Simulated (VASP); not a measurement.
# Si in VASP: notebook

Runs on Si. Level: PBE. Tasks: electric field gradients.

Everything below comes from runs of VASP 6.6.1. Logs are shortened: lines on timing, memory, paths and dates and some standing lists are left out, and cuts for length are marked.

**1. The cell of the first run**

The structure is orthorhombic, space group Imma (No. 74). Conventional cell: a = 3.848 Å, b = 3.887 Å, c = 5.470 Å, α = 90.00°, β = 90.00°, γ = 90.00°. Within 3.1 Å of Si (site symmetry mm2) lie 4 Si at 2.36 to 2.38 Å.

**2. Electric field gradients, PBE (xy shear strain of -1 %)**

The input, INCAR:

```
  PREC = Accurate
  ENCUT = 520
  EDIFF = 1E-8
  ISMEAR = -1
  SIGMA = 0.05
  LREAL = F
  LASPH = T
  NELM = 100
  ALGO = Normal
  ISIF = 2
  LWAVE = F
  LCHARG = F
  GGA = PE
  LEFG = T
  NBANDS = 11
```

The input, KPOINTS:

```
Automatic mesh
0
Gamma
  13 13 13
```

The input, POSCAR:

```
Si
1.0
   -0.0136745798      2.7349159646      2.7349159646
    2.7349159646     -0.0136745798      2.7349159646
    2.7212413847      2.7212413847      0.0000000000
Si
2
Direct
    0.0000000000      0.0000000000      0.0000000000
    0.2500000000      0.2500000000      0.2500000000
```

Potentials or basis: VASP PAW PBE potentials, release 64 (Si).

The run is started by

```console
$ cat potpaw_PBE.64/Si/POTCAR > POTCAR
$ mpirun -np 1 vasp_std > vasp.out
```

OUTCAR:

```text
PREC = Accurate
   ENCUT = 520
   EDIFF = 1E-8
   ISMEAR = -1
   LREAL = F
   LASPH = T
   NELM = 100
   ISIF = 2
   GGA = PE

 ion  position               nearest neighbor table
   1  0.000  0.000  0.000-   2 2.36   2 2.36   2 2.38   2 2.38
   2  0.250  0.250  0.250-   1 2.36   1 2.36   1 2.38   1 2.38

  LATTYP: Found a body centered orthorhombic cell.
 ALAT       =     3.8484164727
 B/A-ratio  =     1.0100502513
 C/A-ratio  =     1.4213201632

  Lattice vectors:

 A1 = (   0.0136745798,  -2.7349159646,  -2.7349159646)
 A2 = (  -0.0136745799,   2.7349159645,  -2.7349159646)
 A3 = (   2.7349159646,  -0.0136745798,   2.7349159646)

Analysis of symmetry for initial positions (statically):
=====================================================================
 Subroutine PRICEL returns:
 Original cell was already a primitive cell.

 Routine SETGRP: Setting up the symmetry group for a
 body centered orthorhombic supercell.

 Subroutine GETGRP returns: Found  8 space group operations
 (whereof  4 operations were pure point group operations)
 out of a pool of  8 trial point group operations.

The static configuration has the point symmetry C_2v.
 The point group associated with its full space group is D_2h.

Analysis of symmetry for dynamics (positions and initial velocities):
=====================================================================
 Subroutine PRICEL returns:
 Original cell was already a primitive cell.

 Routine SETGRP: Setting up the symmetry group for a
 body centered orthorhombic supercell.

 Subroutine GETGRP returns: Found  8 space group operations
 (whereof  4 operations were pure point group operations)
 out of a pool of  8 trial point group operations.

The dynamic configuration has the point symmetry C_2v.
 The point group associated with its full space group is D_2h.

 Subroutine INISYM returns: Found  8 space group operations
 (whereof  4 operations are pure point group operations),
 and found     1 'primitive' translations

----------------------------------------------------------------------------------------

                                     Primitive cell

  volume of cell :      40.9120

  direct lattice vectors                    reciprocal lattice vectors
    -0.013674580  2.734915965  2.734915965    -0.181911417  0.181911417  0.182820974
     2.734915965 -0.013674580  2.734915965     0.181911417 -0.181911417  0.182820974
     2.721241385  2.721241385  0.000000000     0.183739672  0.183739672 -0.182820974

  length of vectors
     3.867779422  3.867779422  3.848416473     0.315605823  0.315605823  0.317716922

  position of ions in fractional coordinates (direct lattice)
     0.000000000  0.000000000  0.000000000
     0.250000000  0.250000000  0.250000000

  ion indices of the primitive-cell ions
   primitive index   ion index
                 1           1
                 2           2

----------------------------------------------------------------------------------------

 KPOINTS: Automatic mesh

Automatic generation of k-mesh.
 Grid dimensions read from file:
 generate k-points for:   13   13   13

 Generating k-lattice:

  Cartesian coordinates                     Fractional coordinates (reciprocal lattice)
    -0.013993186  0.013993186  0.014063152     0.076923077  0.000000000  0.000000000
     0.013993186 -0.013993186  0.014063152     0.000000000  0.076923077  0.000000000
     0.014133821  0.014133821 -0.014063152    -0.000000000 -0.000000000  0.076923077

  Length of vectors
     0.024277371  0.024277371  0.024439763

  Shift w.r.t. Gamma in fractional coordinates (k-lattice)
     0.000000000  0.000000000  0.000000000

 Subroutine IBZKPT returns following result:
 ===========================================

 Found    343 irreducible k-points:

 Following reciprocal coordinates:
            Coordinates               Weight
  0.000000  0.000000  0.000000      1.000000
  0.076923  0.000000  0.000000      4.000000
  0.153846  0.000000  0.000000      4.000000
  0.230769  0.000000  0.000000      4.000000
  0.307692  0.000000  0.000000      4.000000
  0.384615  0.000000  0.000000      4.000000
[... 16 lines left out ...]
  0.384615  0.153846  0.000000      4.000000
  0.461538  0.153846  0.000000      4.000000
 [... further k-points ...]
   k-points           NKPTS =    343   k-points in BZ     NKDIM =    343   number of bands    NBANDS=     11
   number of dos      NEDOS =    301   number of ions     NIONS =      2
   total plane-waves  NPLWV =  27000
   dimension x,y,z NGX =    30 NGY =   30 NGZ =   30
   dimension x,y,z NGXF=    60 NGYF=   60 NGZF=   60
   ions per type =               2
   NGX,Y,Z   is equivalent  to a cutoff of  12.89, 12.89, 12.96 a.u.
   NGXF,Y,Z  is equivalent  to a cutoff of  25.79, 25.79, 25.92 a.u.
 SYSTEM =  unknown system
   PREC   = accura    normal or accurate (medium, high low for compatibility)
   ISTART =      0    job   : 0-new  1-cont  2-samecut
   ICHARG =      2    charge: 1-file 2-atom 10-const
   ISPIN  =      1    spin polarized calculation?
   LNONCOLLINEAR =      F non collinear calculations
   LSORBIT =      F    spin-orbit coupling
   LASPH  =      T    aspherical Exc in radial PAW
   ENCUT  =  520.0 eV  38.22 Ry    6.18 a.u.   7.19  7.19  7.16*2*pi/ulx,y,z
   NELM   =    100;   NELMIN=  2; NELMDL= -5     # of ELM steps
   EDIFF  = 0.1E-07   stopping-criterion for ELM
   LREAL  =      F    real-space projection
   EDIFFG = 0.1E-06   stopping-criterion for IOM
   NSW    =      0    number of steps for IOM
   IBRION =     -1    ionic relax: 0-MD 1-quasi-New 2-CG
   NFREE  =      0    steps in history (QN), initial steepest desc. (CG)
   ISIF   =      2    stress and relaxation
   ISYM   =      2    0-nonsym 1-usesym 2-fastsym
   POTIM  = 0.5000    time-step for ionic-motion
   TEBEG  =    0.0;   TEEND  =   0.0 temperature during run
   PSTRESS=    0.0 pullay stress
   NELECT =       8.0000    total number of electrons
   NUPDOWN=      -1.0000    fix difference up-down
   EMIN   =  10.00;   EMAX   =-10.00  energy-range for DOS
   EFERMI =   0.00;   METHOD = LEGACY
   ISMEAR =    -1;   SIGMA  =   0.05  broadening in eV -4-tet -1-fermi 0-gaus
   EFERMI_NEDOS =   21; number of points for ismear=-14 and -15
   IALGO  =     38    algorithm
   IMIX   =      4    mixing-type and parameters
     AMIX     =   0.40;   BMIX     =  1.00
     AMIX_MAG =   1.60;   BMIX_MAG =  1.00
  volume/ion in A,a.u.               =      20.46       138.04
  Fermi-wavevector in a.u.,A,eV,Ry     =   0.950213  1.795643 12.284774  0.902905
  Thomas-Fermi vector in A             =   2.078569
   LORBIT       =      0    0 simple, 1 ext, 2 COOP (PROOUT), +10 PAW based schemes
   GGA     = PE    functional components
   LHFCALC =     F    Hartree Fock is set to
   AEXX    =    0.0000 exact exchange contribution
   IVDW    =     0    specifies the selected vdW correction
   LEPSILON=     F    determine dielectric tensor
   LRPA    =     F    only Hartree local field effects (RPA)
 non-spin polarized calculation
  energy-cutoff  :      520.00
  volume of cell :       40.91
 maximum number of plane-waves:      1116
 NGX is ok and might be reduce to    30
   NGX = 15   NGY = 15   NGZ = 15

 number of electron       8.0000001 magnetization

 Free energy of the ion-electron system (eV)
  ---------------------------------------------------
  ext. energy  EPLUGINS =         0.00000000
  ---------------------------------------------------
  free energy    TOTEN  =       -10.84859556 eV

  energy without entropy =      -10.84858424  energy(sigma->0) =      -10.84858990

 E-fermi :   5.9108     XC(G=0):  -9.3251

 val. band max:        5.6211442515   @ k =   0.0000   0.0000   0.0000
 cond. band min:       6.2438424379   @ k =   0.3846   0.3846   0.0000
 fundamental gap:      0.6226981864
 Fermi energy:         5.9108014212

 k-point     1 :       0.0000    0.0000    0.0000
  band No.  band energies     occupation
      1      -6.2008      2.00000
      2       5.5996      1.99604
      3       5.6093      1.99520
      4       5.6211      1.99392
      5       8.0923      0.00000
      6       8.1497      0.00000
      7       8.2420      0.00000
      8       8.7545      0.00000
      9      13.3193      0.00000
     10      13.3202      0.00000
     11      13.4869      0.00000
[... 309 lines left out ...]
 k-point    24 :       0.4615    0.1538    0.0000
  band No.  band energies     occupation
      1      -4.0395      2.00000
      2      -0.6123      2.00000
      3       3.1788      2.00000
      4       3.9315      2.00000
      5       7.7299      0.00000
      6       9.5087      0.00000
      7      10.2027      0.00000
      8      11.5123      0.00000
      9      15.0514      0.00000
     10      16.3648      0.00000
     11      17.0618      0.00000

 [... further k-points ...]
[... 5 lines left out ...]
  --------------------------------------------------------------------------------------
  -------------------------------------------------------------------------------------
  Total       -0.0122017     -0.0122017     -0.0131836      0.2530770     -0.0000000     -0.0000000
  in kB       -0.4778360     -0.4778360     -0.5162895      9.9108803     -0.0000000     -0.0000000
  external PRESSURE =      -0.4906539 kB  Pullay stress =       0.0000000 kB

 VOLUME and BASIS-vectors are now :
 -----------------------------------------------------------------------------
  energy-cutoff  :      520.00
  volume of cell :       40.91
      direct lattice vectors                 reciprocal lattice vectors
    -0.013674580  2.734915965  2.734915965    -0.181911417  0.181911417  0.182820974
     2.734915965 -0.013674580  2.734915965     0.181911417 -0.181911417  0.182820974
     2.721241385  2.721241385  0.000000000     0.183739672  0.183739672 -0.182820974

 POSITION                                       TOTAL-FORCE (eV/Angst)
 -----------------------------------------------------------------------------------
      0.00000      0.00000      0.00000        -0.000000     -0.000000     -0.090139
      1.36062      1.36062      1.36746         0.000000      0.000000      0.090139
 -----------------------------------------------------------------------------------
    total drift:                               -0.000000     -0.000000     -0.000000

  FREE ENERGIE OF THE ION-ELECTRON SYSTEM (eV)
  ---------------------------------------------------
  free  energy   TOTEN  =       -10.8485955616 eV

  energy  without entropy=      -10.8485842425  energy(sigma->0) =      -10.84858990

 Electric field gradients (V/A^2)
---------------------------------------------------------------------
 ion       V_xx      V_yy      V_zz      V_xy      V_xz      V_yz
---------------------------------------------------------------------
   1      -0.004    -0.004     0.008    -2.002     0.000     0.000
   2      -0.004    -0.004     0.008    -2.002     0.000     0.000
---------------------------------------------------------------------

 Electric field gradients after diagonalization (V/A^2)
 (convention: |V_zz| > |V_xx| > |V_yy|)
----------------------------------------------------------------------
 ion       V_xx      V_yy      V_zz     asymmetry (V_yy - V_xx)/ V_zz
----------------------------------------------------------------------
   1       1.998     0.008    -2.005       0.992
   2       1.998     0.008    -2.005       0.992
----------------------------------------------------------------------

           NMR quadrupolar parameters

 Cq : quadrupolar parameter    Cq=e*Q*V_zz/h
 eta: asymmetry parameters     (V_yy - V_xx)/ V_zz
 Q  : nuclear electric quadrupole moment in mb (millibarn)
----------------------------------------------------------------------
 ion       Cq(MHz)       eta       Q (mb)
----------------------------------------------------------------------
   1      -0.005       0.992       1.000
   2      -0.005       0.992       1.000
----------------------------------------------------------------------
```

It took 2 min on 1 thread of AMD EPYC 9R14 (Zen 4), shared host; peak memory 0.22 GiB.

Results:

| Property | Result |
| --- | --- |
| Free energy | -10.8486 eV |
| Pressure | 0.0 GPa |
| Largest force | 0.090 eV/Å |
| Band gap on the k mesh | 0.62 eV (least direct gap 2.47 eV) |
| Largest electric field gradient by atom | Si -2.0 V/Å² |

Forces on the atoms (eV/Å):
```
Si   0.000  0.000 -0.090
Si   0.000  0.000  0.090
```

Stress tensor (GPa, compression positive):
```
-0.05  0.99  0.00
 0.99 -0.05  0.00
 0.00  0.00 -0.05
```

Electric field gradients, principal values (V/Å²):
```tsv
atom	least	middle	greatest (by size)
1 Si	0.008	1.998	-2.005
2 Si	0.008	1.998	-2.005
```

Caveat: the cell differs from its parent crystal (xy shear strain of -1 %); semilocal functionals underestimate gaps, and a narrow one can read as zero; without QUAD_EFG the Cq values of the log hold for a quadrupole moment of 1 mb, not for the nuclei. A k mesh can miss the band edges.

[end of part 1 of 2]

The gap in the log of VASP goes by the Fermi energy; the results here count the filled bands.